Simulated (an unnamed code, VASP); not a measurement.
Mg3S2O in VASP and in the unnamed code

File INCAR:

```
PREC = Accurate
ENCUT = 520
EDIFF = 1E-6
ISMEAR = 0
SIGMA = 0.1
LREAL = False
LASPH = True
NELM = 80
ALGO = Normal
ISIF = 2
LWAVE = False
LCHARG = False
GGA = PE
NBANDS = 21
```

KPOINTS

```
Automatic mesh
0
Gamma
  6 6 4
```

Contents of POSCAR:

```
Mg3S2O
1.0
    4.5341261500      0.0000000000      0.0000000000
   -2.2670630700      3.9266684300      0.0000000000
    0.0000000000      0.0000000000      7.4067125700
Mg S O
3 2 1
Direct
    0.0000000000      0.0000000000      0.0000000000
    0.3333333300      0.6666666700      0.0000000000
    0.6666666700      0.3333333300      0.0000000000
    0.3333333300      0.6666666700      0.5000000000
    0.6666666700      0.3333333300      0.5000000000
    0.0000000000      0.0000000000      0.5000000000
```

Input for the unnamed code:

```yaml
crystal:
  lattice:
    - [4.53412615, 0.0, 0.0]
    - [-2.26706307, 3.92666843, 0.0]
    - [0.0, 0.0, 7.40671257]
  atoms:
    - { symbol: Mg, position: [0.0, 0.0, 0.0] }
    - { symbol: Mg, position: [0.33333333, 0.66666667, 0.0] }
    - { symbol: Mg, position: [0.66666667, 0.33333333, 0.0] }
    - { symbol: S, position: [0.33333333, 0.66666667, 0.5] }
    - { symbol: S, position: [0.66666667, 0.33333333, 0.5] }
    - { symbol: O, position: [0.0, 0.0, 0.5] }
basis:
  ecutwfc: 420
kpoints:
  mp_grid: { grid: [6, 6, 4] }
hamiltonian:
  xc: pbe
scf:
  occupations: { method: gaussian, width: 0.1 }
  lower_state_search: "off"
output:
  forces: true
  stress: true
  eigenvalues: true
```

Alike in both runs: task single point; functional PBE; k mesh 6 × 6 × 4; occupations gaussian, width 0.1 eV; no spin polarisation.

```csv
,VASP,unnamed code
version,VASP 6.6.1,unnamed code
potentials or method,"VASP PAW PBE potentials, release 64 (Mg, S, O)","scalar-relativistic, plane waves, PAW"
plane-wave cutoff (eV),520,420
valence electrons in the cell,24,48
```

|  | VASP | unnamed code | unnamed code less VASP |
| --- | --- | --- | --- |
| gap on the k mesh at the Fermi level (eV) | none | none | - |
| pressure (GPa) | 3.7 | 3.7 | -0.07 |
| traceless stress, the component that is largest in VASP (GPa) | -13.16 | -13.04 | +0.120 |

A gap of «none» marks a metal or a gap that the smearing closes. VASP's potentials hold 24 valence electrons a cell and the unnamed code's 48, so a difference there can come from the potentials and not from the codes.

How long it took:

- unnamed code: 9 s of wall time on 1 thread of an Intel Xeon at 2.5 GHz (Skylake/Cascade Lake), started by `dft run input.yaml --threads 1 --pin off --max-ram 2560MiB --backend cpu --events-out ev --progress --plain --runs-dir out`.

Each time is that of a single run on a host shared with other jobs, which can slow it. A time includes anything else that the run computed. The unnamed code was a development build.
